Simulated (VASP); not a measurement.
Write the native input for VASP 6.6.1 that does the following.

```
Task                   : single point
Functional             : PBE
Potentials or basis    : VASP PAW PBE potentials, release 64 (Cd, Te, O)
Cutoff                 : 600 eV
k mesh                 : 2 × 2 × 2
Occupations            : gaussian, width 0.15 eV
Spin                   : no spin polarisation
Dipole correction      : no
Further INCAR settings : ALGO = Normal; EDIFF = 1e-06; NBANDS = 46
```

The structure of Cd4TeO3 lies in POSCAR:

```
Cd4TeO3
1.0
    5.2646200916      0.0000000000      0.0000000000
    0.0000000000      5.2646200916      0.0000000000
    0.0000000000      0.0000000000      5.2646200916
Cd Te O
4 1 3
Direct
    0.0000000000      0.5000000000      0.5000000000
    0.5000000000      0.0000000000      0.5000000000
    0.5000000000      0.5000000000      0.0000000000
    0.0000000000      0.0000000000      0.0000000000
    0.5000000000      0.5000000000      0.5000000000
    0.5000000000      0.0000000000      0.0000000000
    0.0000000000      0.5000000000      0.0000000000
    0.0000000000      0.0000000000      0.5000000000
```

The cell was generated, and may not be a known phase.

One way to write it, as run:

INCAR

```
ALGO     = Normal         # electronic algorithm
EDIFF    = 1E-6           # SCF threshold, eV
ENCUT    = 600            # plane-wave cutoff, eV
GGA      = PE             # functional
GGA_COMPAT= F            
ISIF     = 2              # what is computed and relaxed
ISMEAR   = 0              # smearing method
LASPH    = T              # aspherical terms in the spheres
LCHARG   = F              # write CHGCAR
LREAL    = F              # projectors in reciprocal space
LWAVE    = F              # write WAVECAR
NBANDS   = 46             # bands
NELM     = 120            # most SCF steps
PREC     = Accurate       # precision mode
SIGMA    = 0.15           # smearing width, eV
```

KPOINTS

```
k-points
0
Gamma
  2 2 2
```

Potentials or basis: VASP PAW PBE potentials, release 64 (Cd, Te, O).

Run with:

```sh
$ cat potpaw_PBE.64/Cd/POTCAR potpaw_PBE.64/Te/POTCAR potpaw_PBE.64/O/POTCAR > POTCAR
$ mpirun -np 1 vasp_std > vasp.out
```

Results of the run:

```json
{
 "Pressure": "-0.1 GPa",
 "Band gap on the k mesh": "zero (bands 36 and 37 overlap by 0.39 eV)"
}
```

Caveat: the k points lie up to 0.60 Å⁻¹ apart; semilocal functionals underestimate gaps, and a narrow one can read as zero; spin-orbit coupling is left out, which moves the levels of the heavy elements.

Run time: 43 s on 1 thread of Intel Xeon 8481C, with other jobs on the host, peak memory 0.26 GiB.
